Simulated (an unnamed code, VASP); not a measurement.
## Two plane-wave programs on PbO

POSCAR

```
PbO
1.0
    3.9744000000      0.0000000000      0.0000000000
    0.0000000000      3.9744000000      0.0000000000
    0.0000000000      0.0000000000      5.0220000000
Pb O
2 2
Direct
    0.0000000000      0.5000000000      0.2402618821
    0.5000000000      0.0000000000      0.7597381179
    0.0000000000      0.0000000000      0.0000000000
    0.5000000000      0.5000000000      0.0000000000
```

Contents of INCAR.step1:

```
SYSTEM = PbO
  PREC = Accurate
  ENCUT = 1100
  ISMEAR = -1
  SIGMA = 0.02
  LREAL = .False.
  LASPH = .True.
  NELM = 120
  NBANDS = 28
  GGA = PE
  ALGO = Normal
  EDIFF = 1E-5
  LWAVE = .True.
  LCHARG = .False.
  GGA_COMPAT = .False.
```

Contents of INCAR.step2:

```
SYSTEM = PbO
  PREC = Accurate
  ENCUT = 1100
  EDIFF = 1E-8
  ISMEAR = -1
  SIGMA = 0.02
  LREAL = .False.
  LASPH = .True.
  NELM = 120
  ALGO = Normal
  ISIF = 2
  LWAVE = .False.
  LCHARG = .False.
  METAGGA = R2SCAN
  LMIXTAU = .True.
  LEFG = .True.
  NBANDS = 28
  ISTART = 1
  GGA_COMPAT = .False.
```

KPOINTS

```
regular mesh
0
Gamma
  6 6 5
  0 0 0
```

Input for the unnamed code:

```yaml
crystal:
  lattice:
    - [3.9744, 0.0, 0.0]
    - [0.0, 3.9744, 0.0]
    - [0.0, 0.0, 5.022]
  atoms:
    - { symbol: Pb, position: [0.0, 0.5, 0.2402618821] }
    - { symbol: Pb, position: [0.5, 0.0, 0.7597381179] }
    - { symbol: O, position: [0.0, 0.0, 0.0] }
    - { symbol: O, position: [0.5, 0.5, 0.0] }
kpoints:
  mp_grid: { grid: [6, 6, 5] }
scf:
  occupations: { method: fermi_dirac, width: 0.02 }
hamiltonian:
  xc: r2scan
  pseudopotentials: { kind: paw }
output:
  forces: true
  stress: true
  populations: true
  efg: { quadrupole_moments_barn: { O: -0.02558 }, contact_densities: true }
  write_density: true
  write_potential: true
  elf: true
  volumetric_format: npy
```

Alike in both runs: task electric field gradients; functional r2SCAN; k mesh 6 × 6 × 5; occupations fermi-dirac, width 0.02 eV; no spin polarisation.

```csv
,VASP,unnamed code
version,VASP 6.6.1,unnamed code
potentials or method,"VASP PAW PBE potentials, release 64 (Pb_d, O_h)","plane-wave PAW, scalar-relativistic"
plane-wave cutoff (eV),1100,500
valence electrons in the cell,40,40
```

|  | VASP | unnamed code | unnamed code less VASP |
| --- | --- | --- | --- |
| gap on the k mesh at the Fermi level (eV) | 1.42 | 1.42 | -0.002 |
| rms of the force components (eV/Å) | 0.115 | 0.154 | +0.0395 |
| size of Vzz on the site where it differs most (V/Å²) | 274.9 | 262.1 | -12.80 |

VASP's potentials were made for PBE, not for r2SCAN. Atom by atom the forces differ by 0.039 eV/Å (rms over components). With one functional, cell and mesh, what is left measures potentials, basis and numerics.

Neither program's run includes spin-orbit coupling.

Cost of the runs:

|  | unnamed code | VASP |
| --- | --- | --- |
| wall time | 12 s | not given |
| run on | 1 thread | 1 core |
| processor | Arm Neoverse V2 | Intel Xeon Platinum 8259CL (Skylake/Cascade Lake) |
| launch command | `dft run input.yaml --threads 1 --pin off --max-ram 3072MiB --backend cpu --events-out ev --progress --plain --runs-dir out` | `mpirun -np 1 vasp_std > vasp.out` |

Each time is that of a single run on a host shared with other jobs, which can slow it. A run may also have computed things that aren't shown. The unnamed code was a development build. These times show the scale of the cost.
